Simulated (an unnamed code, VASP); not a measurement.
## FeS2 in VASP and in the unnamed code

INCAR

```
SYSTEM = FeS2
PREC     = Accurate       ! precision mode
ENCUT    = 690            ! plane-wave cutoff, eV
EDIFF    = 1E-6           ! SCF threshold, eV
ISMEAR   = 0              ! smearing method
SIGMA    = 0.01           ! smearing width, eV
LREAL    = .False.        ! projectors in reciprocal space
LASPH    = .True.         ! aspherical terms in the spheres
NELM     = 120            ! most SCF steps
ALGO     = Normal         ! electronic algorithm
ISIF     = 2              ! what is computed and relaxed
LWAVE    = .False.        ! write WAVECAR
LCHARG   = .True.         ! write CHGCAR
GGA      = PE             ! functional
LELF     = .True.         ! ELF
LVHAR    = .True.       
NBANDS   = 68             ! bands
GGA_COMPAT= .False.
```

The input KPOINTS:

```
regular mesh
0
Gamma
  4 4 4
  0 0 0
```

The input POSCAR:

```
FeS2
1.0
    5.2930455806      0.0000000000      0.0000000000
    0.0000000000      5.2930455806      0.0000000000
    0.0000000000      0.0000000000      5.2930455806
Fe S
4 8
Direct
    0.0000000000      0.5000000000      0.5000000000
    0.5000000000      0.5000000000      0.0000000000
    0.5000000000      0.0000000000      0.5000000000
    0.0000000000      0.0000000000      0.0000000000
    0.3826532222      0.1173467778      0.8826532222
    0.1173467778      0.8826532222      0.3826532222
    0.8826532222      0.3826532222      0.1173467778
    0.6173467778      0.6173467778      0.6173467778
    0.3826532222      0.3826532222      0.3826532222
    0.1173467778      0.6173467778      0.8826532222
    0.8826532222      0.1173467778      0.6173467778
    0.6173467778      0.8826532222      0.1173467778
```

Input for the unnamed code:

```yaml
crystal:
  lattice:
    - [5.2930455806, 0.0, 0.0]
    - [0.0, 5.2930455806, 0.0]
    - [0.0, 0.0, 5.2930455806]
  atoms:
    - { symbol: Fe, position: [0.0, 0.5, 0.5] }
    - { symbol: Fe, position: [0.5, 0.5, 0.0] }
    - { symbol: Fe, position: [0.5, 0.0, 0.5] }
    - { symbol: Fe, position: [0.0, 0.0, 0.0] }
    - { symbol: S, position: [0.3826532222, 0.1173467778, 0.8826532222] }
    - { symbol: S, position: [0.1173467778, 0.8826532222, 0.3826532222] }
    - { symbol: S, position: [0.8826532222, 0.3826532222, 0.1173467778] }
    - { symbol: S, position: [0.6173467778, 0.6173467778, 0.6173467778] }
    - { symbol: S, position: [0.3826532222, 0.3826532222, 0.3826532222] }
    - { symbol: S, position: [0.1173467778, 0.6173467778, 0.8826532222] }
    - { symbol: S, position: [0.8826532222, 0.1173467778, 0.6173467778] }
    - { symbol: S, position: [0.6173467778, 0.8826532222, 0.1173467778] }
kpoints:
  mp_grid: { grid: [4, 4, 4] }
hamiltonian:
  xc: pbe
scf:
  occupations: { method: fixed }
  n_extra_bands: 7
output:
  forces: true
  stress: true
  eigenvalues: true
```

Alike in both runs: task single point; functional PBE; k mesh 4 × 4 × 4; no spin polarisation.

|  | VASP | unnamed code |
| --- | --- | --- |
| version | VASP 6.6.1 | unnamed code |
| potentials or method | VASP PAW PBE potentials, release 64 (Fe_sv, S) | plane waves, PAW |
| plane-wave cutoff (eV) | 690 | 420 |
| occupations | gaussian, width 0.01 eV | fixed |
| valence electrons in the cell | 112 | 112 |

|  | VASP | unnamed code | unnamed code less VASP |
| --- | --- | --- | --- |
| gap on the k mesh at the Fermi level (eV) | 0.38 | 0.38 | +0.002 |
| pressure (GPa) | 10.5 | 11.3 | +0.86 |
| rms of the force components (eV/Å) | 0.017 | 0.040 | +0.0222 |

Atom by atom the forces differ by 0.022 eV/Å (rms over components).

How long it took:

- unnamed code: 4.5 s of wall time on 2 threads of an Arm Neoverse V1, started by `dft run input.yaml --threads 2 --pin off --max-ram 3686MiB --backend cpu --events-out ev --progress --plain --runs-dir out`.

Each time is that of a single run on a shared host, so it is rough. A run may also have computed things that aren't shown. The unnamed code was a development build.
